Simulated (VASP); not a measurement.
# Pd (Fm-3m) in VASP: single point with r2SCAN

Aim: the single point of Pd with r2SCAN.

All numbers are computed with VASP 6.6.1; they aren't measurements. Logs are shortened: lines on timing, memory, paths and dates and some standing lists are left out, and cuts for length are marked.

### Step 1. The cell of the first run

Symmetry: Fm-3m, No. 225, cubic system. The conventional cell has a = 3.893 Å, b = 3.893 Å, c = 3.893 Å, α = 90.00°, β = 90.00°, γ = 90.00°. Within 3.6 Å of Pd (site symmetry m-3m) lie 12 Pd at 2.75 Å.

### Step 2. Single point, r2SCAN

Contents of POSCAR:

```
Pd
1.0
    0.0000000000      1.9465000000      1.9465000000
    1.9465000000      0.0000000000      1.9465000000
    1.9465000000      1.9465000000      0.0000000000
Pd
1
Direct
    0.0000000000      0.0000000000      0.0000000000
```

Contents of INCAR.step1:

```
SYSTEM = Pd
PREC     = Accurate       ! precision mode
ENCUT    = 550            ! plane-wave cutoff, eV
ISMEAR   = 0              ! smearing method
SIGMA    = 0.05           ! smearing width, eV
LREAL    = .False.        ! projectors in reciprocal space
LASPH    = .True.         ! aspherical terms in the spheres
NELM     = 120            ! most SCF steps
NBANDS   = 11             ! bands
GGA      = PE             ! functional
ALGO     = Normal         ! electronic algorithm
EDIFF    = 1E-5           ! SCF threshold, eV
LWAVE    = .True.         ! write WAVECAR
LCHARG   = .False.        ! write CHGCAR
GGA_COMPAT= .False.
```

Contents of INCAR.step2:

```
SYSTEM = Pd
PREC     = Accurate       ! precision mode
ENCUT    = 550            ! plane-wave cutoff, eV
EDIFF    = 1E-6           ! SCF threshold, eV
ISMEAR   = 0              ! smearing method
SIGMA    = 0.05           ! smearing width, eV
LREAL    = .False.        ! projectors in reciprocal space
LASPH    = .True.         ! aspherical terms in the spheres
NELM     = 120            ! most SCF steps
ALGO     = Normal         ! electronic algorithm
ISIF     = 2              ! what is computed and relaxed
LWAVE    = .False.        ! write WAVECAR
LCHARG   = .True.         ! write CHGCAR
METAGGA  = R2SCAN         ! meta-GGA
LMIXTAU  = .True.       
LELF     = .True.         ! ELF
LVHAR    = .True.       
NBANDS   = 11             ! bands
ISTART   = 1            
GGA_COMPAT= .False.
```

Contents of KPOINTS:

```
regular mesh
0
Gamma
  12 12 12
  0 0 0
```

Potentials or basis: VASP PAW PBE potentials, release 64 (Pd).

Run with:

```sh
cat potpaw_PBE.64/Pd/POTCAR > POTCAR
cp INCAR.step1 INCAR
mpirun -np 1 vasp_std > vasp.out
cp INCAR.step2 INCAR
mpirun -np 1 vasp_std > vasp.out
```

OUTCAR:

```text
SYSTEM = Pd
   PREC = Accurate
   ENCUT = 550
   EDIFF = 1E-6
   ISMEAR = 0
   LREAL = .False.
   LASPH = .True.
   NELM = 120
   ISIF = 2
   METAGGA = R2SCAN
   ISTART = 1

 ion  position               nearest neighbor table
   1  0.000  0.000  0.000-

  LATTYP: Found a face centered cubic cell.
 ALAT       =     3.8930000000

  Lattice vectors:

 A1 = (   0.0000000000,   1.9465000000,   1.9465000000)
 A2 = (   1.9465000000,   0.0000000000,   1.9465000000)
 A3 = (   1.9465000000,   1.9465000000,   0.0000000000)

Analysis of symmetry for initial positions (statically):
=====================================================================
 Subroutine PRICEL returns:
 Original cell was already a primitive cell.

 Routine SETGRP: Setting up the symmetry group for a
 face centered cubic supercell.

 Subroutine GETGRP returns: Found 48 space group operations
 (whereof 48 operations were pure point group operations)
 out of a pool of 48 trial point group operations.

The static configuration has the point symmetry O_h .

Analysis of symmetry for dynamics (positions and initial velocities):
=====================================================================
 Subroutine PRICEL returns:
 Original cell was already a primitive cell.

 Routine SETGRP: Setting up the symmetry group for a
 face centered cubic supercell.

 Subroutine GETGRP returns: Found 48 space group operations
 (whereof 48 operations were pure point group operations)
 out of a pool of 48 trial point group operations.

The dynamic configuration has the point symmetry O_h .

 Subroutine INISYM returns: Found 48 space group operations
 (whereof 48 operations are pure point group operations),
 and found     1 'primitive' translations

----------------------------------------------------------------------------------------

                                     Primitive cell

  volume of cell :      14.7500

  direct lattice vectors                    reciprocal lattice vectors
     0.000000000  1.946500000  1.946500000    -0.256871307  0.256871307  0.256871307
     1.946500000  0.000000000  1.946500000     0.256871307 -0.256871307  0.256871307
     1.946500000  1.946500000  0.000000000     0.256871307  0.256871307 -0.256871307

  length of vectors
     2.752766699  2.752766699  2.752766699     0.444914156  0.444914156  0.444914156

  position of ions in fractional coordinates (direct lattice)
     0.000000000  0.000000000  0.000000000

  ion indices of the primitive-cell ions
   primitive index   ion index
                 1           1

----------------------------------------------------------------------------------------

 KPOINTS: regular mesh

Automatic generation of k-mesh.
 Grid dimensions read from file:
 generate k-points for:   12   12   12

 Generating k-lattice:

  Cartesian coordinates                     Fractional coordinates (reciprocal lattice)
    -0.021405942  0.021405942  0.021405942     0.083333333  0.000000000  0.000000000
     0.021405942 -0.021405942  0.021405942     0.000000000  0.083333333  0.000000000
     0.021405942  0.021405942 -0.021405942     0.000000000  0.000000000  0.083333333

  Length of vectors
     0.037076180  0.037076180  0.037076180

  Shift w.r.t. Gamma in fractional coordinates (k-lattice)
     0.000000000  0.000000000  0.000000000

 Subroutine IBZKPT returns following result:
 ===========================================

 Found     72 irreducible k-points:

 Following reciprocal coordinates:
            Coordinates               Weight
  0.000000  0.000000  0.000000      1.000000
  0.083333  0.000000  0.000000      8.000000
  0.166667  0.000000  0.000000      8.000000
  0.250000  0.000000  0.000000      8.000000
  0.333333  0.000000  0.000000      8.000000
  0.416667  0.000000  0.000000      8.000000
[... 16 lines left out ...]
  0.500000  0.166667  0.000000     24.000000
 -0.416667  0.166667  0.000000     24.000000
 [... further k-points ...]
   k-points           NKPTS =     72   k-points in BZ     NKDIM =     72   number of bands    NBANDS=     11
   number of dos      NEDOS =    301   number of ions     NIONS =      1
   total plane-waves  NPLWV =  13824
   dimension x,y,z NGX =    24 NGY =   24 NGZ =   24
   dimension x,y,z NGXF=    48 NGYF=   48 NGZF=   48
   ions per type =               1
   NGX,Y,Z   is equivalent  to a cutoff of  14.49, 14.49, 14.49 a.u.
   NGXF,Y,Z  is equivalent  to a cutoff of  28.99, 28.99, 28.99 a.u.
 SYSTEM =  Pd
   PREC   = accura    normal or accurate (medium, high low for compatibility)
   ISTART =      1    job   : 0-new  1-cont  2-samecut
   ICHARG =      0    charge: 1-file 2-atom 10-const
   ISPIN  =      1    spin polarized calculation?
   LNONCOLLINEAR =      F non collinear calculations
   LSORBIT =      F    spin-orbit coupling
   LASPH  =      T    aspherical Exc in radial PAW
   ENCUT  =  550.0 eV  40.42 Ry    6.36 a.u.   5.26  5.26  5.26*2*pi/ulx,y,z
   NELM   =    120;   NELMIN=  2; NELMDL=  0     # of ELM steps
   EDIFF  = 0.1E-05   stopping-criterion for ELM
   LREAL  =      F    real-space projection
   EDIFFG = 0.1E-04   stopping-criterion for IOM
   NSW    =      0    number of steps for IOM
   IBRION =     -1    ionic relax: 0-MD 1-quasi-New 2-CG
   NFREE  =      0    steps in history (QN), initial steepest desc. (CG)
   ISIF   =      2    stress and relaxation
   ISYM   =      2    0-nonsym 1-usesym 2-fastsym
   POTIM  = 0.5000    time-step for ionic-motion
   TEBEG  =    0.0;   TEEND  =   0.0 temperature during run
   PSTRESS=    0.0 pullay stress
   NELECT =      10.0000    total number of electrons
   NUPDOWN=      -1.0000    fix difference up-down
   EMIN   =  10.00;   EMAX   =-10.00  energy-range for DOS
   EFERMI =   0.00;   METHOD = LEGACY
   ISMEAR =     0;   SIGMA  =   0.05  broadening in eV -4-tet -1-fermi 0-gaus
   EFERMI_NEDOS =   21; number of points for ismear=-14 and -15
   IALGO  =     38    algorithm
   IMIX   =      4    mixing-type and parameters
     AMIX     =   0.40;   BMIX     =  1.00
     AMIX_MAG =   1.60;   BMIX_MAG =  1.00
  volume/ion in A,a.u.               =      14.75        99.54
  Fermi-wavevector in a.u.,A,eV,Ry     =   1.438171  2.717748 28.141404  2.068335
  Thomas-Fermi vector in A             =   2.557167
   LORBIT       =      0    0 simple, 1 ext, 2 COOP (PROOUT), +10 PAW based schemes
   METAGGA = R2SCAN    functional components
   LHFCALC =     F    Hartree Fock is set to
   AEXX    =    0.0000 exact exchange contribution
   IVDW    =     0    specifies the selected vdW correction
   LEPSILON=     F    determine dielectric tensor
   LRPA    =     F    only Hartree local field effects (RPA)
 non-spin polarized calculation
 Gauss-broadening in eV      SIGMA  =   0.05
  energy-cutoff  :      550.00
  volume of cell :       14.75
 maximum number of plane-waves:       448
 NGX is ok and might be reduce to    24

 number of electron       9.9999999 magnetization

 Free energy of the ion-electron system (eV)
  ---------------------------------------------------
  ext. energy  EPLUGINS =         0.00000000
  ---------------------------------------------------
  free energy    TOTEN  =       -22.94774513 eV

  energy without entropy =      -22.94378840  energy(sigma->0) =      -22.94576676

 E-fermi :   9.5693     XC(G=0): -14.1375

 val. band max:        9.5601140836   @ k =   0.5000   0.0000   0.0000
 cond. band min:       9.5719048680   @ k =   0.5000   0.0833   0.0000
 fundamental gap:      0.0117907843
 Fermi energy:         9.5693338038

 k-point     1 :       0.0000    0.0000    0.0000
  band No.  band energies     occupation
      1       2.4140      2.00000
      2       6.6800      2.00000
      3       6.6800      2.00000
      4       6.6800      2.00000
      5       8.2883      2.00000
      6       8.2883      2.00000
      7      27.6315      0.00000
      8      32.0231      0.00000
      9      32.6270      0.00000
     10      32.6270      0.00000
     11      32.6270      0.00000

 k-point     2 :       0.0833    0.0000    0.0000
  band No.  band energies     occupation
      1       2.6732      2.00000
      2       6.5923      2.00000
      3       6.7677      2.00000
      4       6.7677      2.00000
      5       8.2490      2.00000
      6       8.2490      2.00000
      7      27.8836      0.00000
      8      31.0654      0.00000
      9      32.0513      0.00000
     10      32.9158      0.00000
     11      32.9158      0.00000

 k-point     3 :       0.1667    0.0000    0.0000
  band No.  band energies     occupation
      1       3.3690      2.00000
      2       6.4484      2.00000
      3       6.9421      2.00000
      4       6.9421      2.00000
      5       8.2277      2.00000
      6       8.2277      2.00000
      7      27.6723      0.00000
      8      29.0306      0.00000
      9      32.0407      0.00000
     10      33.6622      0.00000
     11      33.6622      0.00000

 k-point     4 :       0.2500    0.0000    0.0000
  band No.  band energies     occupation
      1       4.1093      2.00000
      2       6.7120      2.00000
      3       6.9683      2.00000
      4       6.9683      2.00000
      5       8.4625      2.00000
      6       8.4625      2.00000
      7      24.8511      0.00000
      8      28.7383      0.00000
      9      32.0344      0.00000
     10      34.2935      0.00000
     11      34.2935      0.00000
[... 239 lines left out ...]
 k-point    22 :       0.4167    0.1667    0.0000
  band No.  band energies     occupation
      1       4.7947      2.00000
      2       6.2445      2.00000
      3       6.9045      2.00000
      4       7.3861      2.00000
      5       9.5100      1.90671
      6      10.9427      0.00000
      7      20.9789      0.00000
      8      27.7137      0.00000
      9      29.0710      0.00000
     10      30.8072      0.00000
     11      32.1163      0.00000

 k-point    23 :       0.5000    0.1667    0.0000
  band No.  band energies     occupation
      1       4.7443      2.00000
      2       6.1700      2.00000
      3       7.2312      2.00000
      4       7.4527      2.00000
      5       9.6052      0.31086
      6      12.9245      0.00000
      7      18.1490      0.00000
      8      26.8308      0.00000
      9      29.3556      0.00000
     10      29.8748      0.00000
     11      32.0778      0.00000

 k-point    24 :      -0.4167    0.1667    0.0000
  band No.  band energies     occupation
      1       4.7984      2.00000
      2       6.1766      2.00000
      3       7.1572      2.00000
      4       7.6629      2.00000
      5       9.3323      2.00000
      6      13.5053      0.00000
      7      17.6102      0.00000
      8      26.2256      0.00000
      9      29.4013      0.00000
     10      30.4485      0.00000
     11      32.0656      0.00000

 [... further k-points ...]

------------------------ aborting loop because EDIFF is reached ----------------------------------------

  FORCE on cell =-STRESS in cart. coord.  units (eV):
  Direction    XX          YY          ZZ          XY          YZ          ZX
  --------------------------------------------------------------------------------------
  -------------------------------------------------------------------------------------
  Total        0.2431611      0.2431611      0.2431611      0.0000000      0.0000000      0.0000000
  in kB       26.4126173     26.4126173     26.4126173      0.0000000      0.0000000      0.0000000
  external PRESSURE =      26.4126173 kB  Pullay stress =       0.0000000 kB

 VOLUME and BASIS-vectors are now :
 -----------------------------------------------------------------------------
  energy-cutoff  :      550.00
  volume of cell :       14.75
      direct lattice vectors                 reciprocal lattice vectors
     0.000000000  1.946500000  1.946500000    -0.256871307  0.256871307  0.256871307
     1.946500000  0.000000000  1.946500000     0.256871307 -0.256871307  0.256871307
     1.946500000  1.946500000  0.000000000     0.256871307  0.256871307 -0.256871307

 POSITION                                       TOTAL-FORCE (eV/Angst)
 -----------------------------------------------------------------------------------
      0.00000      0.00000      0.00000        -0.000000     -0.000000     -0.000000
 -----------------------------------------------------------------------------------
    total drift:                                0.000000      0.000000     -0.000000

  FREE ENERGIE OF THE ION-ELECTRON SYSTEM (eV)
  ---------------------------------------------------
  free  energy   TOTEN  =       -22.9477451255 eV

  energy  without entropy=      -22.9437884030  energy(sigma->0) =      -22.94576676
```

Run time: 43 s. Hardware: 1 thread of Intel Xeon (Emerald Rapids), shared host; peak memory 0.15 GiB.

What came out:

```
Free energy            : -22.9477 eV
Pressure               : 2.6 GPa
Band gap on the k mesh : zero (bands 5 and 6 overlap by 1.68 eV)
```

Levels at points of the mesh, in eV from the Fermi level:
| k point | band 3 | band 4 | band 5 | band 6 | band 7 | band 8 |
| --- | --- | --- | --- | --- | --- | --- |
| (0.00, 0.00, 0.00) | -2.89 | -2.89 | -1.28 | -1.28 | 18.06 | 22.45 |
| (0.50, 0.00, 0.00) | -2.96 | -0.01 | -0.01 | 1.33 | 7.74 | 17.47 |
| (0.50, 0.50, 0.00) | -0.07 | 0.34 | 0.34 | 3.69 | 11.35 | 13.97 |

Caveat: the PAW data sets were made with another functional, which shifts forces and pressure a little.
